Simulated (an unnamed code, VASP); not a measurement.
Mo: VASP beside the unnamed code

The input INCAR:

```
PREC = Accurate
ENCUT = 600
EDIFF = 1E-6
ISMEAR = -1
SIGMA = 0.08
LREAL = F
LASPH = T
NELM = 80
ALGO = Normal
ISIF = 3
LWAVE = F
LCHARG = F
GGA = PS
IBRION = 2
NSW = 60
EDIFFG = -0.005
```

Contents of KPOINTS:

```
Automatic mesh
0
Gamma
  12 12 12
```

The input POSCAR:

```
Mo
1.0
    0.0000000000      2.6774993382      2.6774993382
    2.6774993382      0.0000000000      2.6774993382
    2.6774993382      2.6774993382      0.0000000000
Mo
2
Direct
   -0.1250000000     -0.1250000000     -0.1250000000
    0.1250000000      0.1250000000      0.1250000000
```

Input for the unnamed code:

```yaml
crystal:
  lattice:
    - [0.0, 2.6774993382, 2.6774993382]
    - [2.6774993382, 0.0, 2.6774993382]
    - [2.6774993382, 2.6774993382, 0.0]
  atoms:
    - { symbol: Mo, position: [-0.125, -0.125, -0.125] }
    - { symbol: Mo, position: [0.125, 0.125, 0.125] }
kpoints:
  mp_grid: { grid: [12, 12, 12] }
scf:
  occupations: { method: fermi_dirac, width: 0.08 }
hamiltonian:
  xc: pbesol
  pseudopotentials: { kind: paw }
output:
  forces: true
  stress: true
relax:
  f_tol: 0.005
  max_steps: 40
  cell: {}
```

Alike in both runs: task relaxation of cell and atoms; functional PBEsol; k mesh 12 × 12 × 12; occupations fermi-dirac, width 0.08 eV; no spin polarisation.

|  | VASP | unnamed code |
| --- | --- | --- |
| version | VASP 6.6.1 | unnamed code |
| potentials or method | VASP PAW PBE potentials, release 64 (Mo_sv) | PAW with the unnamed code's default frozen-core files, scalar-relativistic |
| plane-wave cutoff (eV) | 600 | 420 |
| valence electrons in the cell | 28 | 28 |

The unnamed code gave:

* relaxed volume (Å³/atom): 22.09
* relaxed cell length with the largest relative difference (Å): 3.968

Task: What did VASP give for the same quantities?

Result: Relaxed volume (Å³/atom): 22.18; relaxed cell length with the largest relative difference (Å): 3.973.

VASP's potentials were made for PBE, not for PBEsol.

Noted on VASP's run: the volume moved by over 15 %.

How long it took:

|  | VASP | unnamed code |
| --- | --- | --- |
| wall time | not given | 13 s |
| run on | 1 core | 1 thread |
| processor | Intel Xeon 6975P-C (Granite Rapids) | Arm Neoverse V1 |
| launch command | `mpirun -np 1 vasp_std > vasp.out` | `dft run input.yaml --threads 1 --pin off --max-ram 2048MiB --backend cpu --events-out ev --progress --plain --runs-dir out` |

Each run was timed once on a host shared with other jobs, which can slow it. The unnamed code's time covers its whole relaxation, of 5 steps. The unnamed code was a development build. These times show the scale of the cost.
